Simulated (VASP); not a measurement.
A run of VASP 6.6.1 is set up as follows.

INCAR

```
SYSTEM = CdS
ALGO     = Normal         ! electronic algorithm
EDIFF    = 1E-6           ! SCF threshold, eV
ENCUT    = 500            ! plane-wave cutoff, eV
GGA      = PS             ! functional
GGA_COMPAT= .False.      
ISIF     = 2              ! what is computed and relaxed
ISMEAR   = 0              ! smearing method
LASPH    = .True.         ! aspherical terms in the spheres
LCHARG   = .False.        ! write CHGCAR
LREAL    = .False.        ! projectors in reciprocal space
LWAVE    = .False.        ! write WAVECAR
NBANDS   = 26             ! bands
NELM     = 120            ! most SCF steps
PREC     = Accurate       ! precision mode
SIGMA    = 0.02           ! smearing width, eV
```

KPOINTS

```
k-points
0
Gamma
  8 6 6
  0 0 0
```

The input POSCAR:

```
CdS
1.0
    3.9962471574      0.0000000000      0.0000000000
    0.0000000000      5.6515469315      0.0000000000
    0.0000000000      0.0000000000      4.2198913141
Cd S
2 2
Direct
    0.0000000000      0.0000000000      0.0000000000
    0.5000000000      0.5000000000      0.5000117000
    0.5000000000      0.2500000000      0.0000000000
    0.0000000000      0.7500000000      0.5000117000
```

Potentials or basis: VASP PAW PBE potentials, release 64 (Cd, S).

Run with:

```bash
$ cat potpaw_PBE.64/Cd/POTCAR potpaw_PBE.64/S/POTCAR > POTCAR
$ mpirun -np 1 vasp_std > vasp.out
```

(1) Estimate the largest force.

(2) Estimate the band gap on the k mesh.

(3) Estimate the pressure.

Answers

(1) 0.440 eV/Å.

(2) 1.02 eV.

(3) 3.1 GPa.

Caveat: the stress differs along the axes, from -0 to 6 GPa; the PAW data sets were made with another functional, which shifts forces and pressure a little.

Run time: the PBEsol single point behind this (4 atoms in its input) needed 3.9 min of wall time on one MPI rank of Intel Xeon 8259CL. The host was shared with other jobs.
